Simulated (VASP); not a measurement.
Here is a VASP 6.6.1 calculation.

File INCAR:

```
SYSTEM = H2S
PREC = Accurate
ENCUT = 400
EDIFF = 1E-6
ISMEAR = 0
SIGMA = 0.005
LREAL = .False.
LASPH = .True.
NELM = 120
ALGO = Normal
ISIF = 2
LWAVE = .False.
LCHARG = .False.
GGA = PE
IVDW = 12
NBANDS = 11
GGA_COMPAT = .False.
NELMDL = -8
```

The input KPOINTS:

```
Automatic mesh
0
Gamma
  1 1 1
  0 0 0
```

Contents of POSCAR:

```
H2S
1.0
   12.3255669104      0.0000000000      0.0000000000
    0.0000000000     12.8255669104      0.0000000000
    0.0000000000      0.0000000000     13.3255669104
S H
1 2
Direct
    0.5294691500      0.5110600700      0.4594833100
    0.5162436300      0.4312875900      0.5244762600
    0.4663476000      0.5742980600      0.5158113300
```

Potentials or basis: VASP PAW PBE potentials, release 64 (S, H).

Command:

```bash
$ cat potpaw_PBE.64/S/POTCAR potpaw_PBE.64/H/POTCAR > POTCAR
$ mpirun -np 1 vasp_gam > vasp.out
```

Question: What does it give for the dispersion energy per atom?

Answer: -0.007 eV.

Question: What does it give for the gap between the frontier levels?

Answer: 5.37 eV.

Question: What does it give for the largest force?

Answer: 0.047 eV/Å.

Forces on the atoms (eV/Å):
```
S   -0.027  0.015  0.035
H    0.001  0.016 -0.010
H    0.026 -0.031 -0.024
```

Time and hardware: the PBE+D3(BJ) single point behind this (3 atoms in its input) took 83 s on one MPI rank of AMD EPYC 7R43 (Zen 3). The host was shared with other jobs, which can slow a run.
